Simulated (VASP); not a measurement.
Input of a VASP 6.6.1 run:

POSCAR

```
Ge
1.0
    1.3971490000     -2.6005160000      0.0000000000
    1.3971490000      2.6005160000      0.0000000000
    0.0000000000      0.0000000000      2.6982310000
Ge
1
Direct
    0.5000000000      0.5000000000      0.0000000000
```

INCAR.step1

```
SYSTEM = Ge
  PREC = Accurate
  ENCUT = 520
  EDIFF = 1E-5
  ISMEAR = -1
  SIGMA = 0.05
  LREAL = .FALSE.
  LASPH = .TRUE.
  NELM = 100
  ALGO = Normal
  ISIF = 2
  LWAVE = .TRUE.
  LCHARG = .FALSE.
  GGA = PE
  NBANDS = 13
  KPAR = 2
```

Contents of INCAR.step2:

```
SYSTEM = Ge
  PREC = Accurate
  ENCUT = 520
  EDIFF = 1E-6
  ISMEAR = -1
  SIGMA = 0.05
  LREAL = .FALSE.
  LASPH = .TRUE.
  NELM = 100
  ALGO = Normal
  ISIF = 2
  LWAVE = .FALSE.
  LCHARG = .FALSE.
  GGA = PE
  LHFCALC = .TRUE.
  HFSCREEN = 0.2079
  PRECFOCK = Normal
  ISTART = 1
  NBANDS = 13
  KPAR = 2
```

Contents of KPOINTS:

```
Automatic mesh
0
G
  8 8 6
  0 0 0
```

Potentials or basis: VASP PAW PBE potentials, release 64 (Ge_d).

Run with:

```sh
$ cat potpaw_PBE.64/Ge_d/POTCAR > POTCAR
$ cp INCAR.step1 INCAR
$ mpirun -np 2 vasp_std > vasp.out
$ cp INCAR.step2 INCAR
$ mpirun -np 2 vasp_std > vasp.out
```

**Question.** Predict the band gap on the k mesh.

**Answer.** Zero (bands 7 and 8 overlap by 10.07 eV).

**Question.** Estimate the pressure.

**Answer.** -4.2 GPa.

Stress tensor (GPa, compression positive):
```
 2.88  0.00  0.00
 0.00 -8.65  0.00
 0.00  0.00 -6.97
```

Caveat: the k points lie up to 0.39 Å⁻¹ apart, too coarse for converged energies and pressures of a metal; the PAW data sets were made with another functional, which shifts forces and pressure a little.

Timing: the HSE06 single point behind this took 63 min of wall time on 2 MPI ranks of Intel Xeon Platinum 8259CL (Skylake/Cascade Lake). The host was shared with other jobs.
